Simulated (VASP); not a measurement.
# AsPt4 (Pm-3m) in VASP: single point with PBE

Aim: the single point of AsPt4 with PBE.

Program: VASP 6.6.1. These are calculated values, not measurements. Logs are shortened: lines on timing, memory, paths and dates and some standing lists are left out, and cuts for length are marked.

### Step 1. The cell of the first run

The structure is cubic, space group Pm-3m (No. 221). Conventional cell: a = 4.421 Å, b = 4.421 Å, c = 4.421 Å, α = 90.00°, β = 90.00°, γ = 90.00°. Within 2.9 Å of As (site symmetry m-3m) lie 6 Pt at 2.21 Å. Pt (site symmetry 4/mmm) has 2 As at 2.21 Å within 2.9 Å. Pt (site symmetry m-3m) has 12 Pt at 3.13 Å and 8 As at 3.83 Å within 4.1 Å.

The cell was generated, and may not be a known phase.

### Step 2. Single point, PBE

INCAR

```
SYSTEM = AsPt4
  PREC = Accurate
  ENCUT = 500
  EDIFF = 1E-6
  ISMEAR = 0
  SIGMA = 0.1
  LREAL = .False.
  LASPH = .True.
  NELM = 120
  ALGO = Normal
  ISIF = 2
  LWAVE = .False.
  LCHARG = .False.
  GGA = PE
  NBANDS = 30
  GGA_COMPAT = .False.
```

KPOINTS

```
Automatic mesh
0
Gamma
  4 4 4
  0 0 0
```

POSCAR

```
AsPt4
1.0
    4.4213563800      0.0000000000      0.0000000000
    0.0000000000      4.4213563800      0.0000000000
    0.0000000000      0.0000000000      4.4213563800
As Pt
1 4
Direct
    0.0000000000      0.0000000000      0.0000000000
    0.5000000000      0.0000000000      0.0000000000
    0.0000000000      0.5000000000      0.0000000000
    0.0000000000      0.0000000000      0.5000000000
    0.5000000000      0.5000000000      0.5000000000
```

Potentials or basis: VASP PAW PBE potentials, release 64 (As, Pt).

The run is started by

```
$ cat potpaw_PBE.64/As/POTCAR potpaw_PBE.64/Pt/POTCAR > POTCAR
$ mpirun -np 1 vasp_std > vasp.out
```

OUTCAR:

```text
SYSTEM = AsPt4
   PREC = Accurate
   ENCUT = 500
   EDIFF = 1E-6
   ISMEAR = 0
   LREAL = .False.
   LASPH = .True.
   NELM = 120
   ISIF = 2
   GGA = PE

 ion  position               nearest neighbor table
   1  0.000  0.000  0.000-   2 2.21   3 2.21   4 2.21   4 2.21   3 2.21   2 2.21
   2  0.500  0.000  0.000-   1 2.21   1 2.21   4 3.13   5 3.13   4 3.13   5 3.13   3 3.13   5 3.13
                             5 3.13   3 3.13   3 3.13   4 3.13   4 3.13   3 3.13
   3  0.000  0.500  0.000-   1 2.21   1 2.21   4 3.13   5 3.13   4 3.13   5 3.13   2 3.13   2 3.13
                             4 3.13   4 3.13   2 3.13   5 3.13   5 3.13   2 3.13
   4  0.000  0.000  0.500-   1 2.21   1 2.21   3 3.13   5 3.13   2 3.13   2 3.13   3 3.13   3 3.13
                             5 3.13   3 3.13   2 3.13   5 3.13   2 3.13   5 3.13
   5  0.500  0.500  0.500-   2 3.13   3 3.13   4 3.13   2 3.13   3 3.13   2 3.13   4 3.13   2 3.13
                             3 3.13   4 3.13   3 3.13   4 3.13

  LATTYP: Found a simple cubic cell.
 ALAT       =     4.4213563800

  Lattice vectors:

 A1 = (   4.4213563800,   0.0000000000,   0.0000000000)
 A2 = (   0.0000000000,   4.4213563800,   0.0000000000)
 A3 = (   0.0000000000,   0.0000000000,   4.4213563800)

Analysis of symmetry for initial positions (statically):
=====================================================================
 Subroutine PRICEL returns:
 Original cell was already a primitive cell.

 Routine SETGRP: Setting up the symmetry group for a
 simple cubic supercell.

 Subroutine GETGRP returns: Found 48 space group operations
 (whereof 48 operations were pure point group operations)
 out of a pool of 48 trial point group operations.

The static configuration has the point symmetry O_h .

Analysis of symmetry for dynamics (positions and initial velocities):
=====================================================================
 Subroutine PRICEL returns:
 Original cell was already a primitive cell.

 Routine SETGRP: Setting up the symmetry group for a
 simple cubic supercell.

 Subroutine GETGRP returns: Found 48 space group operations
 (whereof 48 operations were pure point group operations)
 out of a pool of 48 trial point group operations.

The dynamic configuration has the point symmetry O_h .

 Subroutine INISYM returns: Found 48 space group operations
 (whereof 48 operations are pure point group operations),
 and found     1 'primitive' translations

----------------------------------------------------------------------------------------

                                     Primitive cell

  volume of cell :      86.4304

  direct lattice vectors                    reciprocal lattice vectors
     4.421356380  0.000000000  0.000000000     0.226174937  0.000000000  0.000000000
     0.000000000  4.421356380  0.000000000     0.000000000  0.226174937  0.000000000
     0.000000000  0.000000000  4.421356380     0.000000000  0.000000000  0.226174937

  length of vectors
     4.421356380  4.421356380  4.421356380     0.226174937  0.226174937  0.226174937

  position of ions in fractional coordinates (direct lattice)
     0.000000000  0.000000000  0.000000000
     0.500000000  0.000000000  0.000000000
     0.000000000  0.500000000  0.000000000
     0.000000000  0.000000000  0.500000000
     0.500000000  0.500000000  0.500000000

  ion indices of the primitive-cell ions
   primitive index   ion index
                 1           1
                 2           2
                 3           3
                 4           4
                 5           5

----------------------------------------------------------------------------------------

 KPOINTS: Automatic mesh

Automatic generation of k-mesh.
 Grid dimensions read from file:
 generate k-points for:    4    4    4

 Generating k-lattice:

  Cartesian coordinates                     Fractional coordinates (reciprocal lattice)
     0.056543734  0.000000000  0.000000000     0.250000000  0.000000000  0.000000000
     0.000000000  0.056543734  0.000000000     0.000000000  0.250000000  0.000000000
     0.000000000  0.000000000  0.056543734     0.000000000  0.000000000  0.250000000

  Length of vectors
     0.056543734  0.056543734  0.056543734

  Shift w.r.t. Gamma in fractional coordinates (k-lattice)
     0.000000000  0.000000000  0.000000000

 Subroutine IBZKPT returns following result:
 ===========================================

 Found     10 irreducible k-points:

 Following reciprocal coordinates:
            Coordinates               Weight
  0.000000  0.000000  0.000000      1.000000
  0.250000  0.000000  0.000000      6.000000
  0.500000  0.000000  0.000000      3.000000
  0.250000  0.250000  0.000000     12.000000
  0.500000  0.250000  0.000000     12.000000
  0.500000  0.500000  0.000000      3.000000
  0.250000  0.250000  0.250000      8.000000
  0.500000  0.250000  0.250000     12.000000
  0.500000  0.500000  0.250000      6.000000
  0.500000  0.500000  0.500000      1.000000
   k-points           NKPTS =     10   k-points in BZ     NKDIM =     10   number of bands    NBANDS=     30
   number of dos      NEDOS =    301   number of ions     NIONS =      5
   total plane-waves  NPLWV =  32768
   dimension x,y,z NGX =    32 NGY =   32 NGZ =   32
   dimension x,y,z NGXF=    64 NGYF=   64 NGZF=   64
   ions per type =               1   4
   NGX,Y,Z   is equivalent  to a cutoff of  12.03, 12.03, 12.03 a.u.
   NGXF,Y,Z  is equivalent  to a cutoff of  24.06, 24.06, 24.06 a.u.
 SYSTEM =  AsPt4
   PREC   = accura    normal or accurate (medium, high low for compatibility)
   ISTART =      0    job   : 0-new  1-cont  2-samecut
   ICHARG =      2    charge: 1-file 2-atom 10-const
   ISPIN  =      1    spin polarized calculation?
   LNONCOLLINEAR =      F non collinear calculations
   LSORBIT =      F    spin-orbit coupling
   LASPH  =      T    aspherical Exc in radial PAW
   ENCUT  =  500.0 eV  36.75 Ry    6.06 a.u.   8.06  8.06  8.06*2*pi/ulx,y,z
   NELM   =    120;   NELMIN=  2; NELMDL= -5     # of ELM steps
   EDIFF  = 0.1E-05   stopping-criterion for ELM
   LREAL  =      F    real-space projection
   EDIFFG = 0.1E-04   stopping-criterion for IOM
   NSW    =      0    number of steps for IOM
   IBRION =     -1    ionic relax: 0-MD 1-quasi-New 2-CG
   NFREE  =      0    steps in history (QN), initial steepest desc. (CG)
   ISIF   =      2    stress and relaxation
   ISYM   =      2    0-nonsym 1-usesym 2-fastsym
   POTIM  = 0.5000    time-step for ionic-motion
   TEBEG  =    0.0;   TEEND  =   0.0 temperature during run
   PSTRESS=    0.0 pullay stress
   NELECT =      45.0000    total number of electrons
   NUPDOWN=      -1.0000    fix difference up-down
   EMIN   =  10.00;   EMAX   =-10.00  energy-range for DOS
   EFERMI =   0.00;   METHOD = LEGACY
   ISMEAR =     0;   SIGMA  =   0.10  broadening in eV -4-tet -1-fermi 0-gaus
   EFERMI_NEDOS =   21; number of points for ismear=-14 and -15
   IALGO  =     38    algorithm
   IMIX   =      4    mixing-type and parameters
     AMIX     =   0.40;   BMIX     =  1.00
     AMIX_MAG =   1.60;   BMIX_MAG =  1.00
  volume/ion in A,a.u.               =      17.29       116.65
  Fermi-wavevector in a.u.,A,eV,Ry     =   1.317013  2.488794 23.599631  1.734524
  Thomas-Fermi vector in A             =   2.447085
   LORBIT       =      0    0 simple, 1 ext, 2 COOP (PROOUT), +10 PAW based schemes
   GGA     = PE    functional components
   LHFCALC =     F    Hartree Fock is set to
   AEXX    =    0.0000 exact exchange contribution
   IVDW    =     0    specifies the selected vdW correction
   LEPSILON=     F    determine dielectric tensor
   LRPA    =     F    only Hartree local field effects (RPA)
 non-spin polarized calculation
 Gauss-broadening in eV      SIGMA  =   0.10
  energy-cutoff  :      500.00
  volume of cell :       86.43
 maximum number of plane-waves:      2272
   NGX = 17   NGY = 17   NGZ = 17

 number of electron      45.0000001 magnetization

 Free energy of the ion-electron system (eV)
  ---------------------------------------------------
  ext. energy  EPLUGINS =         0.00000000
  ---------------------------------------------------
  free energy    TOTEN  =       -24.58504152 eV

  energy without entropy =      -24.55190630  energy(sigma->0) =      -24.56847391

 E-fermi :   8.2329     XC(G=0): -12.1716

 val. band max:        8.1596733414   @ k =   0.5000   0.5000   0.2500
 cond. band min:       8.2465978649   @ k =   0.5000   0.2500   0.0000
 fundamental gap:      0.0869245236
 Fermi energy:         8.2329196956

 k-point     1 :       0.0000    0.0000    0.0000
  band No.  band energies     occupation
      1      -7.0715      2.00000
      2       1.8717      2.00000
      3       3.0524      2.00000
      4       3.0524      2.00000
      5       3.0524      2.00000
      6       3.8908      2.00000
[... 22 lines left out ...]
     29      13.3448      0.00000
     30      13.3448      0.00000

 k-point     2 :       0.2500    0.0000    0.0000
  band No.  band energies     occupation
      1      -6.6924      2.00000
      2       1.6108      2.00000
      3       2.5258      2.00000
      4       2.9520      2.00000
      5       2.9520      2.00000
      6       3.1862      2.00000
[... 22 lines left out ...]
     29      14.0010      0.00000
     30      15.3954      0.00000

 k-point     3 :       0.5000    0.0000    0.0000
  band No.  band energies     occupation
      1      -6.2143      2.00000
      2       0.0900      2.00000
      3       2.8419      2.00000
      4       2.8419      2.00000
      5       3.3503      2.00000
      6       3.4132      2.00000
[... 220 lines left out ...]
     29      14.8275      0.00000
     30      18.5510      0.00000

 k-point    10 :       0.5000    0.5000    0.5000
  band No.  band energies     occupation
      1      -3.9031      2.00000
      2      -0.6370      2.00000
      3      -0.6370      2.00000
      4      -0.6370      2.00000
      5       3.4423      2.00000
      6       4.2147      2.00000
[... 22 lines left out ...]
     29      17.7681      0.00000
     30      19.1117      0.00000

------------------------ aborting loop because EDIFF is reached ----------------------------------------

  FORCE on cell =-STRESS in cart. coord.  units (eV):
  Direction    XX          YY          ZZ          XY          YZ          ZX
  --------------------------------------------------------------------------------------
  -------------------------------------------------------------------------------------
  Total       11.9618257     11.9618257     11.9618257      0.0000000     -0.0000000      0.0000000
  in kB      221.7386934    221.7386934    221.7386934      0.0000000     -0.0000000      0.0000000
  external PRESSURE =     221.7386934 kB  Pullay stress =       0.0000000 kB

 VOLUME and BASIS-vectors are now :
 -----------------------------------------------------------------------------
  energy-cutoff  :      500.00
  volume of cell :       86.43
      direct lattice vectors                 reciprocal lattice vectors
     4.421356380  0.000000000  0.000000000     0.226174937  0.000000000  0.000000000
     0.000000000  4.421356380  0.000000000     0.000000000  0.226174937  0.000000000
     0.000000000  0.000000000  4.421356380     0.000000000  0.000000000  0.226174937

 POSITION                                       TOTAL-FORCE (eV/Angst)
 -----------------------------------------------------------------------------------
      0.00000      0.00000      0.00000         0.000000      0.000000      0.000000
      2.21068      0.00000      0.00000         0.000000      0.000000      0.000000
      0.00000      2.21068      0.00000         0.000000      0.000000      0.000000
      0.00000      0.00000      2.21068         0.000000      0.000000      0.000000
      2.21068      2.21068      2.21068         0.000000      0.000000      0.000000
 -----------------------------------------------------------------------------------
    total drift:                                0.000000      0.000000     -0.000000

  FREE ENERGIE OF THE ION-ELECTRON SYSTEM (eV)
  ---------------------------------------------------
  free  energy   TOTEN  =       -24.5850415203 eV

  energy  without entropy=      -24.5519063001  energy(sigma->0) =      -24.56847391
```

Run time: 22 s. Hardware: 1 thread of Intel Xeon 8481C, shared host; peak memory 0.18 GiB.

Results:

| Property | Result |
| --- | --- |
| Free energy | -24.5850 eV |
| Pressure | 22.2 GPa |
| Band gap on the k mesh | zero (an odd number of electrons rules out a gap without spin polarisation) |

Levels at points of the mesh, in eV from the Fermi level:
```tsv
k point	band 20	band 21	band 22	band 23	band 24	band 25
(0.00, 0.00, 0.00)	-0.46	-0.46	0.19	0.19	0.19	4.00
(0.50, 0.00, 0.00)	-1.02	-0.55	0.19	0.43	0.43	2.95
(0.50, 0.50, 0.00)	-1.11	-0.50	-0.19	-0.19	0.98	2.08
(0.50, 0.50, 0.50)	-0.09	-0.09	-0.08	-0.08	-0.08	2.04
```

Caveat: the cell stands under pressure; spin-orbit coupling is left out, which moves the levels of the heavy elements.

The gap in the log of VASP goes by the Fermi energy; the results here count the filled bands.